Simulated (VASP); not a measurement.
## ZnSnO2: relaxation of cell and atoms with PBE

The system is ZnSnO2.

```
Zn Sn O
1.0
     4.31927    0.00000    0.00000
     0.00000    4.31927    0.00000
     0.00000    0.00000    2.67172
Zn Sn O
1 1 2
Direct
  0.00000 0.00000 0.00000
  0.50000 0.50000 0.50000
  0.50000 0.00000 0.00000
  0.00000 0.50000 0.00000
```

```json
{
 "Program": "VASP 6.6.1",
 "Task": "relaxation of cell and atoms",
 "Functional": "PBE",
 "Potentials or basis": "VASP PAW PBE potentials, release 64 (Zn, Sn_d, O)",
 "Cutoff": "600 eV",
 "k mesh": "4 × 4 × 6",
 "Occupations": "gaussian, width 0.1 eV",
 "Spin": "no spin polarisation",
 "Dipole correction": "no",
 "Further INCAR settings": "ALGO = Normal; EDIFF = 1e-07; IBRION = 2; EDIFFG = -0.04; NSW = 90; ISIF = 3"
}
```

| Property | Result |
| --- | --- |
| Relaxed volume | 14.08 Å³/atom |
| Relaxed cell | a = 4.080 Å, b = 4.080 Å, c = 3.385 Å, α = 90.00°, β = 90.00°, γ = 90.00° |
| Space group after relaxing (to 0.1 Å) | P4/mmm (No. 123) |
| Energy gained by relaxing | 356.1 meV/atom |
| Ionic steps | 8 |
| Pressure after relaxing | 0.0 GPa |
| Band gap on the k mesh | zero (bands 19 and 20 overlap by 0.33 eV) |

Stress tensor (GPa, compression positive):
```
 0.01  0.00  0.00
 0.00  0.01  0.00
 0.00  0.00 -0.16
```

The path:
```
step  energy change (eV)  largest force (eV/Å)  pressure (GPa)  volume (Å³)
   1              0.0000                0.0000            8.77        49.84
   2             -1.1805                0.0000            0.50        54.41
   3             -1.3818                0.0000           -1.59        56.44
   4             -1.2317                0.0000           -5.01        59.99
   5             -1.4123                0.0000           -2.51        57.40
   6             -1.4127                0.0000           -2.63        57.53
   7             -1.4179                0.0000            1.94        55.46
   8             -1.4244                0.0000           -0.05        56.34
```

Final structure:
```xyz
4
Lattice="4.0797 0.0000 0.0000 0.0000 4.0797 0.0000 0.0000 0.0000 3.3847" Properties=species:S:1:pos:R:3 pbc="T T T"
Zn    0.0000    0.0000    0.0000
Sn    2.0399    2.0399    1.6924
O     2.0399    0.0000    0.0000
O     0.0000    2.0399    0.0000
```

Levels at points of the mesh, in eV from the Fermi level:
| k point | band 17 | band 18 | band 19 | band 20 | band 21 | band 22 |
| --- | --- | --- | --- | --- | --- | --- |
| (0.00, 0.00, 0.00) | -3.03 | -3.03 | -2.59 | -0.26 | 4.66 | 4.66 |
| (0.50, 0.00, 0.00) | -3.04 | -2.93 | -1.06 | 0.74 | 4.67 | 5.00 |
| (0.50, 0.50, 0.00) | -2.04 | -1.08 | 0.07 | 0.57 | 0.57 | 3.53 |
| (0.00, 0.00, 0.50) | -2.63 | -2.63 | 0.01 | 0.19 | 2.37 | 2.37 |
| (0.50, 0.00, 0.50) | -3.92 | -3.03 | -1.16 | 1.34 | 3.06 | 3.09 |
| (0.50, 0.50, 0.50) | -4.56 | -2.04 | -1.03 | 0.09 | 4.43 | 4.43 |

Wall time 5.1 min on 1 thread of Intel Xeon 8259CL, with other jobs on the host, peak memory 0.21 GiB.

Caveat: the k points lie up to 0.39 Å⁻¹ apart in the final cell; semilocal functionals underestimate gaps, and a narrow one can read as zero; a cell axis changed by over 15 % at a fixed basis, so the end point is rough; spin-orbit coupling is left out, which moves the levels of the heavy elements.
